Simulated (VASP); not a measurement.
# MgO (Fm-3m) in VASP: single point with PBE

Aim: the single point of MgO with PBE.

Program: VASP 6.6.1. These are calculated values, not measurements. Logs are shortened: lines on timing, memory, paths and dates and some standing lists are left out, and cuts for length are marked.

**The experiment to reproduce.**

“Electronic structure of alkaline earth and post-transition metal oxides”, 2009, arxiv:0908.1581 quotes, for a bulk crystal of MgO: band gap 7.83 eV.

The results are compared with them further down.

### Step 1. The cell of the first run

Symmetry: Fm-3m, No. 225, cubic system. The conventional cell has a = 4.254 Å, b = 4.254 Å, c = 4.254 Å, α = 90.00°, β = 90.00°, γ = 90.00°. Within 2.8 Å of Mg (site symmetry m-3m) lie 6 O at 2.13 Å. Within 2.8 Å of O (site symmetry m-3m) lie 6 Mg at 2.13 Å.

### Step 2. Single point, PBE

The input, INCAR:

```
PREC     = Accurate       # precision mode
ENCUT    = 840            # plane-wave cutoff, eV
EDIFF    = 1E-6           # SCF threshold, eV
ISMEAR   = 0              # smearing method
SIGMA    = 0.02           # smearing width, eV
LREAL    = F              # projectors in reciprocal space
LASPH    = T              # aspherical terms in the spheres
NELM     = 120            # most SCF steps
ALGO     = Normal         # electronic algorithm
ISIF     = 2              # what is computed and relaxed
LWAVE    = F              # write WAVECAR
LCHARG   = F              # write CHGCAR
GGA      = PE             # functional
NBANDS   = 15             # bands
GGA_COMPAT= F
```

The input, KPOINTS:

```
regular mesh
0
Gamma
  10 10 10
```

The input, POSCAR:

```
MgO
1.0
    0.0000000000      2.1268160345      2.1268160345
    2.1268160345      0.0000000000      2.1268160345
    2.1268160345      2.1268160345      0.0000000000
Mg O
1 1
Direct
    0.0000000000      0.0000000000      0.0000000000
    0.5000000000      0.5000000000      0.5000000000
```

Potentials or basis: VASP PAW PBE potentials, release 64 (Mg_sv, O).

Launch:

```
$ cat potpaw_PBE.64/Mg_sv/POTCAR potpaw_PBE.64/O/POTCAR > POTCAR
$ mpirun -np 1 vasp_std > vasp.out
```

OUTCAR:

```text
PREC = Accurate
   ENCUT = 840
   EDIFF = 1E-6
   ISMEAR = 0
   LREAL = F
   LASPH = T
   NELM = 120
   ISIF = 2
   GGA = PE

 ion  position               nearest neighbor table
   1  0.000  0.000  0.000-   2 2.13   2 2.13   2 2.13   2 2.13   2 2.13   2 2.13
   2  0.500  0.500  0.500-   1 2.13   1 2.13   1 2.13   1 2.13   1 2.13   1 2.13

  LATTYP: Found a face centered cubic cell.
 ALAT       =     4.2536320690

  Lattice vectors:

 A1 = (   0.0000000000,   2.1268160345,   2.1268160345)
 A2 = (   2.1268160345,   0.0000000000,   2.1268160345)
 A3 = (   2.1268160345,   2.1268160345,   0.0000000000)

Analysis of symmetry for initial positions (statically):
=====================================================================
 Subroutine PRICEL returns:
 Original cell was already a primitive cell.

 Routine SETGRP: Setting up the symmetry group for a
 face centered cubic supercell.

 Subroutine GETGRP returns: Found 48 space group operations
 (whereof 48 operations were pure point group operations)
 out of a pool of 48 trial point group operations.

The static configuration has the point symmetry O_h .

Analysis of symmetry for dynamics (positions and initial velocities):
=====================================================================
 Subroutine PRICEL returns:
 Original cell was already a primitive cell.

 Routine SETGRP: Setting up the symmetry group for a
 face centered cubic supercell.

 Subroutine GETGRP returns: Found 48 space group operations
 (whereof 48 operations were pure point group operations)
 out of a pool of 48 trial point group operations.

The dynamic configuration has the point symmetry O_h .

 Subroutine INISYM returns: Found 48 space group operations
 (whereof 48 operations are pure point group operations),
 and found     1 'primitive' translations

----------------------------------------------------------------------------------------

                                     Primitive cell

  volume of cell :      19.2407

  direct lattice vectors                    reciprocal lattice vectors
     0.000000000  2.126816035  2.126816035    -0.235093206  0.235093206  0.235093206
     2.126816035  0.000000000  2.126816035     0.235093206 -0.235093206  0.235093206
     2.126816035  2.126816035  0.000000000     0.235093206  0.235093206 -0.235093206

  length of vectors
     3.007772081  3.007772081  3.007772081     0.407193377  0.407193377  0.407193377

  position of ions in fractional coordinates (direct lattice)
     0.000000000  0.000000000  0.000000000
     0.500000000  0.500000000  0.500000000

  ion indices of the primitive-cell ions
   primitive index   ion index
                 1           1
                 2           2

----------------------------------------------------------------------------------------

 KPOINTS: regular mesh

Automatic generation of k-mesh.
 Grid dimensions read from file:
 generate k-points for:   10   10   10

 Generating k-lattice:

  Cartesian coordinates                     Fractional coordinates (reciprocal lattice)
    -0.023509321  0.023509321  0.023509321     0.100000000  0.000000000  0.000000000
     0.023509321 -0.023509321  0.023509321     0.000000000  0.100000000  0.000000000
     0.023509321  0.023509321 -0.023509321     0.000000000  0.000000000  0.100000000

  Length of vectors
     0.040719338  0.040719338  0.040719338

  Shift w.r.t. Gamma in fractional coordinates (k-lattice)
     0.000000000  0.000000000  0.000000000

 Subroutine IBZKPT returns following result:
 ===========================================

 Found     47 irreducible k-points:

 Following reciprocal coordinates:
            Coordinates               Weight
  0.000000  0.000000  0.000000      1.000000
  0.100000  0.000000  0.000000      8.000000
  0.200000  0.000000  0.000000      8.000000
  0.300000  0.000000  0.000000      8.000000
  0.400000  0.000000  0.000000      8.000000
  0.500000  0.000000  0.000000      4.000000
[... 16 lines left out ...]
  0.300000  0.300000  0.000000      6.000000
  0.400000  0.300000  0.000000     24.000000
 [... further k-points ...]
   k-points           NKPTS =     47   k-points in BZ     NKDIM =     47   number of bands    NBANDS=     15
   number of dos      NEDOS =    301   number of ions     NIONS =      2
   total plane-waves  NPLWV =  21952
   dimension x,y,z NGX =    28 NGY =   28 NGZ =   28
   dimension x,y,z NGXF=    56 NGYF=   56 NGZF=   56
   ions per type =               1   1
   NGX,Y,Z   is equivalent  to a cutoff of  15.48, 15.48, 15.48 a.u.
   NGXF,Y,Z  is equivalent  to a cutoff of  30.95, 30.95, 30.95 a.u.
 SYSTEM =  unknown system
   PREC   = accura    normal or accurate (medium, high low for compatibility)
   ISTART =      0    job   : 0-new  1-cont  2-samecut
   ICHARG =      2    charge: 1-file 2-atom 10-const
   ISPIN  =      1    spin polarized calculation?
   LNONCOLLINEAR =      F non collinear calculations
   LSORBIT =      F    spin-orbit coupling
   LASPH  =      T    aspherical Exc in radial PAW
   ENCUT  =  840.0 eV  61.74 Ry    7.86 a.u.   7.11  7.11  7.11*2*pi/ulx,y,z
   NELM   =    120;   NELMIN=  2; NELMDL= -5     # of ELM steps
   EDIFF  = 0.1E-05   stopping-criterion for ELM
   LREAL  =      F    real-space projection
   EDIFFG = 0.1E-04   stopping-criterion for IOM
   NSW    =      0    number of steps for IOM
   IBRION =     -1    ionic relax: 0-MD 1-quasi-New 2-CG
   NFREE  =      0    steps in history (QN), initial steepest desc. (CG)
   ISIF   =      2    stress and relaxation
   ISYM   =      2    0-nonsym 1-usesym 2-fastsym
   POTIM  = 0.5000    time-step for ionic-motion
   TEBEG  =    0.0;   TEEND  =   0.0 temperature during run
   PSTRESS=    0.0 pullay stress
   NELECT =      16.0000    total number of electrons
   NUPDOWN=      -1.0000    fix difference up-down
   EMIN   =  10.00;   EMAX   =-10.00  energy-range for DOS
   EFERMI =   0.00;   METHOD = LEGACY
   ISMEAR =     0;   SIGMA  =   0.02  broadening in eV -4-tet -1-fermi 0-gaus
   EFERMI_NEDOS =   21; number of points for ismear=-14 and -15
   IALGO  =     38    algorithm
   IMIX   =      4    mixing-type and parameters
     AMIX     =   0.40;   BMIX     =  1.00
     AMIX_MAG =   1.60;   BMIX_MAG =  1.00
  volume/ion in A,a.u.               =       9.62        64.92
  Fermi-wavevector in a.u.,A,eV,Ry     =   1.539483  2.909201 32.245916  2.370008
  Thomas-Fermi vector in A             =   2.645705
   LORBIT       =      0    0 simple, 1 ext, 2 COOP (PROOUT), +10 PAW based schemes
   GGA     = PE    functional components
   LHFCALC =     F    Hartree Fock is set to
   AEXX    =    0.0000 exact exchange contribution
   IVDW    =     0    specifies the selected vdW correction
   LEPSILON=     F    determine dielectric tensor
   LRPA    =     F    only Hartree local field effects (RPA)
 non-spin polarized calculation
 Gauss-broadening in eV      SIGMA  =   0.02
  energy-cutoff  :      840.00
  volume of cell :       19.24
 maximum number of plane-waves:      1090
   NGX = 15   NGY = 15   NGZ = 15

 number of electron      15.9999997 magnetization

 Free energy of the ion-electron system (eV)
  ---------------------------------------------------
  ext. energy  EPLUGINS =         0.00000000
  ---------------------------------------------------
  free energy    TOTEN  =       -11.88479976 eV

  energy without entropy =      -11.88479976  energy(sigma->0) =      -11.88479976

 E-fermi :   2.8847     XC(G=0): -11.2437

 val. band max:        2.7070658786   @ k =   0.0000   0.0000   0.0000
 cond. band min:       7.1661628220   @ k =   0.0000   0.0000   0.0000
 fundamental gap:      4.4590969434
 Fermi energy:         2.8847274558

 k-point     1 :       0.0000    0.0000    0.0000
  band No.  band energies     occupation
      1     -69.6644      2.00000
      2     -36.3925      2.00000
      3     -36.3925      2.00000
      4     -36.3925      2.00000
      5     -14.3943      2.00000
      6       2.7071      2.00000
      7       2.7071      2.00000
      8       2.7071      2.00000
      9       7.1662      0.00000
     10      18.3452      0.00000
     11      18.3452      0.00000
     12      18.3452      0.00000
     13      22.1809      0.00000
     14      23.9287      0.00000
     15      23.9287      0.00000

 k-point     2 :       0.1000    0.0000    0.0000
  band No.  band energies     occupation
      1     -69.6635      2.00000
      2     -36.3998      2.00000
      3     -36.3933      2.00000
      4     -36.3933      2.00000
      5     -14.2913      2.00000
      6       2.0624      2.00000
      7       2.6428      2.00000
      8       2.6428      2.00000
      9       7.7972      0.00000
     10      17.1038      0.00000
     11      18.5744      0.00000
     12      18.5744      0.00000
     13      23.1684      0.00000
     14      23.1684      0.00000
     15      23.7860      0.00000

 k-point     3 :       0.2000    0.0000    0.0000
  band No.  band energies     occupation
      1     -69.6617      2.00000
      2     -36.4192      2.00000
      3     -36.3953      2.00000
      4     -36.3953      2.00000
      5     -14.0092      2.00000
      6       0.7728      2.00000
      7       2.4798      2.00000
      8       2.4798      2.00000
      9       8.9953      0.00000
     10      15.5837      0.00000
     11      19.0238      0.00000
     12      19.0238      0.00000
     13      22.4713      0.00000
     14      22.4713      0.00000
     15      24.5483      0.00000
[... 343 lines left out ...]
 k-point    23 :       0.3000    0.3000    0.0000
  band No.  band energies     occupation
      1     -69.6577      2.00000
      2     -36.4371      2.00000
      3     -36.4093      2.00000
      4     -36.4093      2.00000
      5     -13.4503      2.00000
      6      -0.3572      2.00000
      7       1.8050      2.00000
      8       1.8050      2.00000
      9      11.2668      0.00000
     10      13.0829      0.00000
     11      16.8415      0.00000
     12      20.3027      0.00000
     13      20.3027      0.00000
     14      26.5286      0.00000
     15      29.5116      0.00000

 k-point    24 :       0.4000    0.3000    0.0000
  band No.  band energies     occupation
      1     -69.6563      2.00000
      2     -36.4466      2.00000
      3     -36.4143      2.00000
      4     -36.4121      2.00000
      5     -13.2201      2.00000
      6      -0.7579      2.00000
      7       1.4528      2.00000
      8       1.6632      2.00000
      9      12.0087      0.00000
     10      12.7966      0.00000
     11      16.0205      0.00000
     12      20.5195      0.00000
     13      20.7197      0.00000
     14      27.2394      0.00000
     15      29.1183      0.00000

 [... further k-points ...]
[... 5 lines left out ...]
  --------------------------------------------------------------------------------------
  -------------------------------------------------------------------------------------
  Total        0.0070055      0.0070055      0.0070055      0.0000000      0.0000000     -0.0000000
  in kB        0.5833477      0.5833477      0.5833477      0.0000000      0.0000000     -0.0000000
  external PRESSURE =       0.5833477 kB  Pullay stress =       0.0000000 kB

 VOLUME and BASIS-vectors are now :
 -----------------------------------------------------------------------------
  energy-cutoff  :      840.00
  volume of cell :       19.24
      direct lattice vectors                 reciprocal lattice vectors
     0.000000000  2.126816035  2.126816035    -0.235093206  0.235093206  0.235093206
     2.126816035  0.000000000  2.126816035     0.235093206 -0.235093206  0.235093206
     2.126816035  2.126816035  0.000000000     0.235093206  0.235093206 -0.235093206

 POSITION                                       TOTAL-FORCE (eV/Angst)
 -----------------------------------------------------------------------------------
      0.00000      0.00000      0.00000         0.000000      0.000000     -0.000000
      2.12682      2.12682      2.12682        -0.000000     -0.000000      0.000000
 -----------------------------------------------------------------------------------
    total drift:                                0.000000      0.000000      0.000000

  FREE ENERGIE OF THE ION-ELECTRON SYSTEM (eV)
  ---------------------------------------------------
  free  energy   TOTEN  =       -11.8847997622 eV

  energy  without entropy=      -11.8847997622  energy(sigma->0) =      -11.88479976
```

It took 19 s on 1 thread of Intel Xeon Platinum 8259CL at 2.50GHz (Skylake/Cascade Lake), shared host; peak memory 0.17 GiB.

What came out:

- Free energy: -11.8848 eV
- Pressure: 0.1 GPa
- Band gap on the k mesh: 4.46 eV

### Step 3. How close it comes

Step 2. A measured gap of MgO is 7.83 eV (quoted in “Electronic structure of alkaline earth and post-transition metal oxides”, 2009, arxiv:0908.1581); the calculated 4.46 eV misses it by -3.37 eV. The value is that of PBE, without temperature or zero-point motion. Semilocal functionals fall short of measured gaps as a rule.
